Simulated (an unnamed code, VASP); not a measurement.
## As in VASP and in the unnamed code

Contents of POSCAR:

```
As
1.0
    2.9794804000     -0.1006165900      0.3237709600
   -0.1006165900      2.5830128800      0.2618843200
    0.3237709600      0.2618843200      2.5485519600
As
1
Direct
    0.5000000000      0.5000000000      0.5000000000
```

INCAR.step1

```
ALGO = Normal
EDIFF = 1E-5
ENCUT = 520
GGA = PE
ISIF = 2
ISMEAR = -1
LASPH = True
LREAL = False
LWAVE = True
NBANDS = 8
NELM = 80
PREC = Accurate
SIGMA = 0.05
```

Contents of INCAR.step2:

```
AEXX = 0.5
ALGO = Normal
EDIFF = 1E-7
ENCUT = 520
GGA = PE
HFSCREEN = 0.2
ISIF = 2
ISMEAR = -1
ISTART = 1
LASPH = True
LCHARG = True
LELF = True
LHFCALC = True
LREAL = False
LVHAR = True
LWAVE = False
NBANDS = 8
NELM = 80
PREC = Accurate
PRECFOCK = Normal
SIGMA = 0.05
```

Contents of KPOINTS:

```
k-points
0
Gamma
  5 5 6
```

input

```
crystal:
  lattice:
    - [2.9794804, -0.10061659, 0.32377096]
    - [-0.10061659, 2.58301288, 0.26188432]
    - [0.32377096, 0.26188432, 2.54855196]
  atoms:
    - { symbol: As, position: [0.5, 0.5, 0.5] }
hamiltonian:
  xc: { exchange: pbe, correlation: pbe, exx: { coeff: 0.5, omega: 0.2 } }
  pseudopotentials: { kind: paw }
kpoints:
  mp_grid: { grid: [5, 5, 6] }
scf:
  occupations: { method: fermi_dirac, width: 0.05 }
output:
  forces: true
  stress: true
  eigenvalues: true
```

Alike in both runs: task single point; functional PBE-based screened hybrid with a share of 0.5 of exact exchange and HFSCREEN = 0.2; k mesh 5 × 5 × 6; occupations fermi-dirac, width 0.05 eV; no spin polarisation.

|  | VASP | unnamed code |
| --- | --- | --- |
| version | VASP 6.6.1 | unnamed code |
| potentials or method | VASP PAW PBE potentials, release 64 (As) | unnamed-code PAW |
| plane-wave cutoff (eV) | 520 | 420 |
| valence electrons in the cell | 5 | 15 |

|  | VASP | unnamed code | unnamed code less VASP |
| --- | --- | --- | --- |
| gap on the k mesh at the Fermi level (eV) | none | none | - |
| pressure (GPa) | -1.2 | 0.1 | +1.33 |
| traceless stress, the component that is largest in VASP (GPa) | -10.76 | -10.54 | +0.216 |

VASP's potentials were made for PBE, not for PBE-based screened hybrid. A gap of «none» marks a metal or a gap that the smearing closes. VASP's potentials hold 5 valence electrons a cell and the unnamed code's 15, so a difference there can come from the potentials and not from the codes.

The k mesh is coarse, so the values compare programs but aren't converged.

Run times:

|  | VASP | unnamed code |
| --- | --- | --- |
| wall time | not given | 16 s |
| run on | 1 core | 2 threads |
| processor | AMD EPYC 9R45 (Zen 5) | AMD EPYC 7R13 (Zen 3) |
| GPUs | none | 1 NVIDIA H100 GPU |
| launch command | `mpirun -np 1 vasp_std > vasp.out` | not recorded |

Each time is that of a single run on a shared host, so it is rough. A time includes anything else that the run computed. The unnamed code was a development build. These times show the scale of the cost.
